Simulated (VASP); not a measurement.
# Sc (Fm-3m) in VASP: single point with LDA

Aim: the single point of Sc with LDA.

All numbers are computed with VASP 6.6.1; they aren't measurements. Logs are shortened: lines on timing, memory, paths and dates and some standing lists are left out, and cuts for length are marked.

**1. The cell of the first run**

The structure is cubic, space group Fm-3m (No. 225). Conventional cell: a = 4.134 Å, b = 4.134 Å, c = 4.134 Å, α = 90.00°, β = 90.00°, γ = 90.00°. Sc (site symmetry m-3m) has 12 Sc at 2.92 Å within 3.9 Å.

This isn't the form of Sc at room conditions, which is hcp.

**2. Single point, LDA**

File INCAR:

```
  PREC = Accurate
  ENCUT = 500
  EDIFF = 1E-6
  ISMEAR = -1
  SIGMA = 0.08
  LREAL = False
  LASPH = True
  NELM = 120
  ALGO = Normal
  ISIF = 2
  LWAVE = False
  LCHARG = False
  NBANDS = 12
  GGA_COMPAT = False
```

File KPOINTS:

```
Automatic mesh
0
Gamma
  16 16 16
```

File POSCAR:

```
Sc
1.0
    0.0000000000      2.0669606432      2.0669606432
    2.0669606432      0.0000000000      2.0669606432
    2.0669606432      2.0669606432      0.0000000000
Sc
1
Direct
    0.0000000000      0.0000000000      0.0000000000
```

Potentials or basis: VASP PAW LDA potentials, release 64 (Sc_sv).

Started as:

```console
> cat potpaw_LDA.64/Sc_sv/POTCAR > POTCAR
> mpirun -np 1 vasp_std > vasp.out
```

OUTCAR:

```text
PREC = Accurate
   ENCUT = 500
   EDIFF = 1E-6
   ISMEAR = -1
   LREAL = False
   LASPH = True
   NELM = 120
   ISIF = 2

 ion  position               nearest neighbor table
   1  0.000  0.000  0.000-

  LATTYP: Found a face centered cubic cell.
 ALAT       =     4.1339212864

  Lattice vectors:

 A1 = (   0.0000000000,   2.0669606432,   2.0669606432)
 A2 = (   2.0669606432,   0.0000000000,   2.0669606432)
 A3 = (   2.0669606432,   2.0669606432,   0.0000000000)

Analysis of symmetry for initial positions (statically):
=====================================================================
 Subroutine PRICEL returns:
 Original cell was already a primitive cell.

 Routine SETGRP: Setting up the symmetry group for a
 face centered cubic supercell.

 Subroutine GETGRP returns: Found 48 space group operations
 (whereof 48 operations were pure point group operations)
 out of a pool of 48 trial point group operations.

The static configuration has the point symmetry O_h .

Analysis of symmetry for dynamics (positions and initial velocities):
=====================================================================
 Subroutine PRICEL returns:
 Original cell was already a primitive cell.

 Routine SETGRP: Setting up the symmetry group for a
 face centered cubic supercell.

 Subroutine GETGRP returns: Found 48 space group operations
 (whereof 48 operations were pure point group operations)
 out of a pool of 48 trial point group operations.

The dynamic configuration has the point symmetry O_h .

 Subroutine INISYM returns: Found 48 space group operations
 (whereof 48 operations are pure point group operations),
 and found     1 'primitive' translations

----------------------------------------------------------------------------------------

                                     Primitive cell

  volume of cell :      17.6615

  direct lattice vectors                    reciprocal lattice vectors
     0.000000000  2.066960643  2.066960643    -0.241901074  0.241901074  0.241901074
     2.066960643  0.000000000  2.066960643     0.241901074 -0.241901074  0.241901074
     2.066960643  2.066960643  0.000000000     0.241901074  0.241901074 -0.241901074

  length of vectors
     2.923123775  2.923123775  2.923123775     0.418984951  0.418984951  0.418984951

  position of ions in fractional coordinates (direct lattice)
     0.000000000  0.000000000  0.000000000

  ion indices of the primitive-cell ions
   primitive index   ion index
                 1           1

----------------------------------------------------------------------------------------

 KPOINTS: Automatic mesh

Automatic generation of k-mesh.
 Grid dimensions read from file:
 generate k-points for:   16   16   16

 Generating k-lattice:

  Cartesian coordinates                     Fractional coordinates (reciprocal lattice)
    -0.015118817  0.015118817  0.015118817     0.062500000  0.000000000  0.000000000
     0.015118817 -0.015118817  0.015118817     0.000000000  0.062500000  0.000000000
     0.015118817  0.015118817 -0.015118817     0.000000000  0.000000000  0.062500000

  Length of vectors
     0.026186559  0.026186559  0.026186559

  Shift w.r.t. Gamma in fractional coordinates (k-lattice)
     0.000000000  0.000000000  0.000000000

 Subroutine IBZKPT returns following result:
 ===========================================

 Found    145 irreducible k-points:

 Following reciprocal coordinates:
            Coordinates               Weight
  0.000000  0.000000  0.000000      1.000000
  0.062500  0.000000  0.000000      8.000000
  0.125000  0.000000  0.000000      8.000000
  0.187500  0.000000  0.000000      8.000000
  0.250000  0.000000  0.000000      8.000000
  0.312500  0.000000  0.000000      8.000000
[... 16 lines left out ...]
 -0.125000  0.062500  0.000000     24.000000
 -0.062500  0.062500  0.000000     12.000000
 [... further k-points ...]
   k-points           NKPTS =    145   k-points in BZ     NKDIM =    145   number of bands    NBANDS=     12
   number of dos      NEDOS =    301   number of ions     NIONS =      1
   total plane-waves  NPLWV =  13824
   dimension x,y,z NGX =    24 NGY =   24 NGZ =   24
   dimension x,y,z NGXF=    48 NGYF=   48 NGZF=   48
   ions per type =               1
   NGX,Y,Z   is equivalent  to a cutoff of  13.65, 13.65, 13.65 a.u.
   NGXF,Y,Z  is equivalent  to a cutoff of  27.30, 27.30, 27.30 a.u.
 SYSTEM =  unknown system
   PREC   = accura    normal or accurate (medium, high low for compatibility)
   ISTART =      0    job   : 0-new  1-cont  2-samecut
   ICHARG =      2    charge: 1-file 2-atom 10-const
   ISPIN  =      1    spin polarized calculation?
   LNONCOLLINEAR =      F non collinear calculations
   LSORBIT =      F    spin-orbit coupling
   LASPH  =      T    aspherical Exc in radial PAW
   ENCUT  =  500.0 eV  36.75 Ry    6.06 a.u.   5.33  5.33  5.33*2*pi/ulx,y,z
   NELM   =    120;   NELMIN=  2; NELMDL= -5     # of ELM steps
   EDIFF  = 0.1E-05   stopping-criterion for ELM
   LREAL  =      F    real-space projection
   EDIFFG = 0.1E-04   stopping-criterion for IOM
   NSW    =      0    number of steps for IOM
   IBRION =     -1    ionic relax: 0-MD 1-quasi-New 2-CG
   NFREE  =      0    steps in history (QN), initial steepest desc. (CG)
   ISIF   =      2    stress and relaxation
   ISYM   =      2    0-nonsym 1-usesym 2-fastsym
   POTIM  = 0.5000    time-step for ionic-motion
   TEBEG  =    0.0;   TEEND  =   0.0 temperature during run
   PSTRESS=    0.0 pullay stress
   NELECT =      11.0000    total number of electrons
   NUPDOWN=      -1.0000    fix difference up-down
   EMIN   =  10.00;   EMAX   =-10.00  energy-range for DOS
   EFERMI =   0.00;   METHOD = LEGACY
   ISMEAR =    -1;   SIGMA  =   0.08  broadening in eV -4-tet -1-fermi 0-gaus
   EFERMI_NEDOS =   21; number of points for ismear=-14 and -15
   IALGO  =     38    algorithm
   IMIX   =      4    mixing-type and parameters
     AMIX     =   0.40;   BMIX     =  1.00
     AMIX_MAG =   1.60;   BMIX_MAG =  1.00
  volume/ion in A,a.u.               =      17.66       119.19
  Fermi-wavevector in a.u.,A,eV,Ry     =   1.398074  2.641977 26.594099  1.954611
  Thomas-Fermi vector in A             =   2.521268
   LORBIT       =      0    0 simple, 1 ext, 2 COOP (PROOUT), +10 PAW based schemes
   GGA     = CA    functional components
   LHFCALC =     F    Hartree Fock is set to
   AEXX    =    0.0000 exact exchange contribution
   IVDW    =     0    specifies the selected vdW correction
   LEPSILON=     F    determine dielectric tensor
   LRPA    =     F    only Hartree local field effects (RPA)
 non-spin polarized calculation
  energy-cutoff  :      500.00
  volume of cell :       17.66
 maximum number of plane-waves:       464
 NGX is ok and might be reduce to    24

 number of electron      10.9999999 magnetization

 Free energy of the ion-electron system (eV)
  ---------------------------------------------------
  ext. energy  EPLUGINS =         0.00000000
  ---------------------------------------------------
  free energy    TOTEN  =        -6.44403116 eV

  energy without entropy =       -6.41957694  energy(sigma->0) =       -6.43180405

 E-fermi :   5.7043     XC(G=0): -11.6018

 val. band max:        5.6897758970   @ k =   0.5000   0.1875   0.0000
 cond. band min:       5.7062559767   @ k =  -0.2500   0.3125   0.1250
 fundamental gap:      0.0164800797
 Fermi energy:         5.7043447029

 k-point     1 :       0.0000    0.0000    0.0000
  band No.  band energies     occupation
      1     -42.3853      2.00000
      2     -20.7479      2.00000
      3     -20.7479      2.00000
      4     -20.7479      2.00000
      5       0.1826      2.00000
      6       7.6450      0.00000
      7       7.6450      0.00000
      8       7.6450      0.00000
      9       9.7562      0.00000
     10       9.7562      0.00000
     11      20.2659      0.00000
     12      25.0444      0.00000

 k-point     2 :       0.0625    0.0000    0.0000
  band No.  band energies     occupation
      1     -42.3761      2.00000
      2     -20.7964      2.00000
      3     -20.7535      2.00000
      4     -20.7535      2.00000
      5       0.3207      2.00000
      6       7.5346      0.00000
      7       7.7016      0.00000
      8       7.7016      0.00000
      9       9.7107      0.00000
     10       9.7107      0.00000
     11      20.4673      0.00000
     12      24.0845      0.00000

 k-point     3 :       0.1250    0.0000    0.0000
  band No.  band energies     occupation
      1     -42.3500      2.00000
      2     -20.9332      2.00000
      3     -20.7694      2.00000
      4     -20.7694      2.00000
      5       0.7188      2.00000
      6       7.2464      0.00000
      7       7.8413      0.00000
      8       7.8413      0.00000
      9       9.6163      0.00000
     10       9.6163      0.00000
     11      20.9630      0.00000
     12      22.4849      0.00000

 k-point     4 :       0.1875    0.0000    0.0000
  band No.  band energies     occupation
      1     -42.3106      2.00000
      2     -21.1337      2.00000
      3     -20.7931      2.00000
      4     -20.7931      2.00000
      5       1.3256      2.00000
      6       6.8851      0.00000
      7       7.9631      0.00000
      8       7.9631      0.00000
      9       9.6009      0.00000
     10       9.6009      0.00000
     11      20.8706      0.00000
     12      21.4989      0.00000

 k-point     5 :       0.2500    0.0000    0.0000
  band No.  band energies     occupation
      1     -42.2638      2.00000
      2     -21.3641      2.00000
      3     -20.8208      2.00000
      4     -20.8208      2.00000
      5       2.0488      2.00000
      6       6.5773      0.00004
      7       7.9416      0.00000
      8       7.9416      0.00000
      9       9.8091      0.00000
     10       9.8091      0.00000
     11      19.4702      0.00000
     12      21.4934      0.00000
[... 228 lines left out ...]
      1     -42.2419      2.00000
      2     -21.4418      2.00000
      3     -20.8784      2.00000
      4     -20.8171      2.00000
      5       2.3970      2.00000
      6       6.4446      0.00019
      7       7.8101      0.00000
      8       7.9929      0.00000
      9       9.5804      0.00000
     10      10.3267      0.00000
     11      19.1105      0.00000
     12      21.4213      0.00000

 k-point    22 :      -0.1875    0.0625    0.0000
  band No.  band energies     occupation
      1     -42.2889      2.00000
      2     -21.2183      2.00000
      3     -20.8464      2.00000
      4     -20.7893      2.00000
      5       1.6671      2.00000
      6       6.6978      0.00001
      7       7.9349      0.00000
      8       8.0755      0.00000
      9       9.2979      0.00000
     10       9.9726      0.00000
     11      20.4543      0.00000
     12      21.6367      0.00000

 k-point    23 :      -0.1250    0.0625    0.0000
  band No.  band energies     occupation
      1     -42.3308      2.00000
      2     -21.0139      2.00000
      3     -20.8128      2.00000
      4     -20.7674      2.00000
      5       1.0146      2.00000
      6       7.0401      0.00000
      7       7.9188      0.00000
      8       7.9572      0.00000
      9       9.3366      0.00000
     10       9.8021      0.00000
     11      21.2618      0.00000
     12      21.9156      0.00000

 k-point    24 :      -0.0625    0.0625    0.0000
  band No.  band energies     occupation
      1     -42.3613      2.00000
      2     -20.8645      2.00000
      3     -20.7801      2.00000
      4     -20.7548      2.00000
      5       0.5455      2.00000
      6       7.3544      0.00000
      7       7.7866      0.00000
      8       7.8024      0.00000
      9       9.5318      0.00000
     10       9.7596      0.00000
     11      20.7713      0.00000
     12      23.2453      0.00000

 [... further k-points ...]

------------------------ aborting loop because EDIFF is reached ----------------------------------------

  FORCE on cell =-STRESS in cart. coord.  units (eV):
  Direction    XX          YY          ZZ          XY          YZ          ZX
  --------------------------------------------------------------------------------------
  -------------------------------------------------------------------------------------
  Total        2.2305642      2.2305642      2.2305642      0.0000000     -0.0000000      0.0000000
  in kB      202.3478977    202.3478977    202.3478977      0.0000000     -0.0000000      0.0000000
  external PRESSURE =     202.3478977 kB  Pullay stress =       0.0000000 kB

 VOLUME and BASIS-vectors are now :
 -----------------------------------------------------------------------------
  energy-cutoff  :      500.00
  volume of cell :       17.66
      direct lattice vectors                 reciprocal lattice vectors
     0.000000000  2.066960643  2.066960643    -0.241901074  0.241901074  0.241901074
     2.066960643  0.000000000  2.066960643     0.241901074 -0.241901074  0.241901074
     2.066960643  2.066960643  0.000000000     0.241901074  0.241901074 -0.241901074

 POSITION                                       TOTAL-FORCE (eV/Angst)
 -----------------------------------------------------------------------------------
      0.00000      0.00000      0.00000        -0.000000      0.000000      0.000000
 -----------------------------------------------------------------------------------
    total drift:                               -0.000000      0.000000      0.000000

  FREE ENERGIE OF THE ION-ELECTRON SYSTEM (eV)
  ---------------------------------------------------
  free  energy   TOTEN  =        -6.4440311557 eV

  energy  without entropy=       -6.4195769393  energy(sigma->0) =       -6.43180405
```

Run time: 14 s. Hardware: 1 thread of Intel Xeon 8481C, shared host; peak memory 0.15 GiB.

What came out:

* Free energy: -6.4440 eV
* Pressure: 20.2 GPa
* Band gap on the k mesh: zero (an odd number of electrons rules out a gap without spin polarisation)

Caveat: the cell stands under pressure.
